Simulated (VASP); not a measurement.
**AlN: single point with PBEsol**

AlN:

```
Al N
1.0
     4.37714    0.00000    0.00000
     0.00000   -4.37714    0.00000
     0.00000    0.00000   -4.37714
Al N
4 4
Direct
  0.89823 0.14393 0.89823
  0.50000 0.50000 0.00000
  0.50000 0.00000 0.50000
  0.00000 0.50000 0.50000
  0.75000 0.75000 0.75000
  0.25000 0.25000 0.75000
  0.25000 0.75000 0.25000
  0.75000 0.25000 0.25000
```

This cell differs from its parent crystal: atom 1 (Al) moved by -0.630 Å along [1 1 0] and -0.630 Å along [0 0 1].

* Program: VASP 6.6.1
* Task: single point
* Functional: PBEsol
* Potentials or basis: VASP PAW PBE potentials, release 64 (Al, N)
* Cutoff: 520 eV
* k mesh: 6 × 6 × 6
* Occupations: gaussian, width 0.05 eV
* Spin: no spin polarisation

```yaml
Pressure: 9.3 GPa
Largest_force: 7.558 eV/Å
Band_gap_on_the_k_mesh: zero (bands 16 and 17 overlap by 0.36 eV)
```

Forces on the atoms (eV/Å):
```
Al   2.524  6.662 -2.524
Al  -2.899 -3.166 -1.568
Al  -2.120  1.696  2.120
Al   1.568 -3.166  2.899
N   -0.099 -0.530  0.099
N    1.570 -1.041  1.077
N    0.532  0.586 -0.532
N   -1.077 -1.041 -1.570
```

Stress tensor (GPa, compression positive):
```
12.59  1.77  4.31
 1.77  2.59 -1.77
 4.31 -1.77 12.59
```

Levels at points of the mesh, in eV from the Fermi level:
| k point | band 13 | band 14 | band 15 | band 16 | band 17 | band 18 | band 19 | band 20 |
| --- | --- | --- | --- | --- | --- | --- | --- | --- |
| (0.00, 0.00, 0.00) | -2.67 | -1.45 | -0.96 | -0.93 | 0.09 | 3.00 | 3.34 | 3.52 |
| (0.50, 0.00, 0.00) | -2.58 | -2.50 | -1.53 | -0.66 | 1.28 | 5.26 | 5.73 | 5.87 |
| (0.00, 0.50, 0.00) | -2.96 | -2.69 | -1.41 | -0.57 | 1.61 | 5.45 | 5.61 | 5.78 |
| (0.50, 0.50, 0.00) | -2.19 | -1.66 | -1.26 | -0.36 | 3.07 | 5.32 | 6.66 | 7.29 |
| (0.50, 0.00, 0.50) | -2.22 | -2.02 | -1.11 | -0.21 | 2.88 | 5.31 | 6.66 | 7.17 |
| (0.50, 0.50, 0.50) | -1.52 | -0.97 | -0.92 | 0.21 | 4.12 | 4.33 | 4.59 | 5.93 |

Run time: 2.3 min on 1 thread of Intel(R) Xeon(R) Platinum 8375C CPU @ 2.90GHz (Ice Lake), on a shared host, peak memory 0.26 GiB.

Caveat: the cell differs from its parent crystal (atom 1 (Al) moved by -0.630 Å along [1 1 0] and -0.630 Å along [0 0 1]); the stress differs along the axes, from 3 to 13 GPa; semilocal functionals underestimate gaps, and a narrow one can read as zero; the PAW data sets were made with another functional, which shifts forces and pressure a little.
